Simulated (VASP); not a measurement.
Wanted: the native input for a VASP 6.6.1 run.

```
Task                   : single point
Functional             : PBE
Potentials or basis    : VASP PAW PBE potentials, release 64 (Mg, O)
Cutoff                 : 520 eV
k mesh                 : 10 × 10 × 10
Occupations            : fermi-dirac, width 0.02 eV
Spin                   : no spin polarisation
Dipole correction      : no
Further INCAR settings : ALGO = Normal; EDIFF = 1e-06; NBANDS = 11
```

The structure of MgO lies in POSCAR:

```
MgO
1.0
   -0.1120985617      2.2785305698      2.2785305698
    2.2785305698     -0.1120985617      2.2785305698
    2.2785305698      2.2785305698     -0.1120985617
Mg O
1 1
Direct
   -0.0041030301     -0.0041030301     -0.0041030301
    0.2541030301      0.2541030301      0.2541030301
```

This cell differs from its parent crystal: epitaxial 111 strain +4.8%.

One way to write it, as run:

INCAR

```
PREC = Accurate
ENCUT = 520
EDIFF = 1E-6
ISMEAR = -1
SIGMA = 0.02
LREAL = False
LASPH = True
NELM = 100
ALGO = Normal
ISIF = 2
LWAVE = False
LCHARG = True
GGA = PE
LELF = True
LVHAR = True
NBANDS = 11
```

KPOINTS

```
Automatic mesh
0
Gamma
  10 10 10
```

Potentials or basis: VASP PAW PBE potentials, release 64 (Mg, O).

Command:

```bash
$ cat potpaw_PBE.64/Mg/POTCAR potpaw_PBE.64/O/POTCAR > POTCAR
$ mpirun -np 1 vasp_std > vasp.out
```

It gave:

The pressure is -4.2 GPa and the largest force is 0.034 eV/Å. The band gap on the k mesh is 3.00 eV.

Caveat: the cell differs from its parent crystal (epitaxial 111 strain +4.8%); the cell stands under tension; the structure was generated, so it needn't be the stable form of MgO.

Run time: 21 s on 1 thread of Intel(R) Xeon(R) Platinum 8259CL CPU @ 2.50GHz (Skylake/Cascade Lake) (shared host), peak memory 0.16 GiB.
